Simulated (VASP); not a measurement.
Here is a VASP 6.6.1 calculation.

File INCAR:

```
SYSTEM = Re3Bi
PREC = Accurate ; ENCUT = 600
EDIFF = 1E-6 ; ISMEAR = 0
SIGMA = 0.1 ; LREAL = .FALSE.
LASPH = .TRUE. ; NELM = 120
ALGO = Normal ; ISIF = 2
LWAVE = .FALSE. ; LCHARG = .FALSE.
GGA = PE ; NBANDS = 26
GGA_COMPAT = .FALSE.
```

KPOINTS

```
regular mesh
0
G
  4 4 4
  0 0 0
```

The input POSCAR:

```
Re3Bi
1.0
    4.5350295825      0.0000000000      0.0000000000
    0.0000000000      4.5350295825      0.0000000000
    0.0000000000      0.0000000000      4.5350295825
Re Bi
3 1
Direct
    0.5000000000      0.0000000000      0.0000000000
    0.0000000000      0.5000000000      0.0000000000
    0.0000000000      0.0000000000      0.5000000000
    0.0000000000      0.0000000000      0.0000000000
```

Potentials or basis: VASP PAW PBE potentials, release 64 (Re, Bi_d).

Run with:

```sh
$ cat potpaw_PBE.64/Re/POTCAR potpaw_PBE.64/Bi_d/POTCAR > POTCAR
$ mpirun -np 1 vasp_std > vasp.out
```

(1) Estimate the pressure.

(2) Estimate the band gap on the k mesh.

## Answers

(1) 56.1 GPa.

(2) zero (bands 18 and 19 overlap by 1.23 eV).

Caveat: the cell stands under pressure; spin-orbit coupling is left out, which moves the levels of the heavy elements.

Timing: the PBE single point behind this (4 atoms in its input) took 29 s of wall time on one MPI rank of Intel Xeon 8481C. The host was shared with other jobs, which can slow a run.
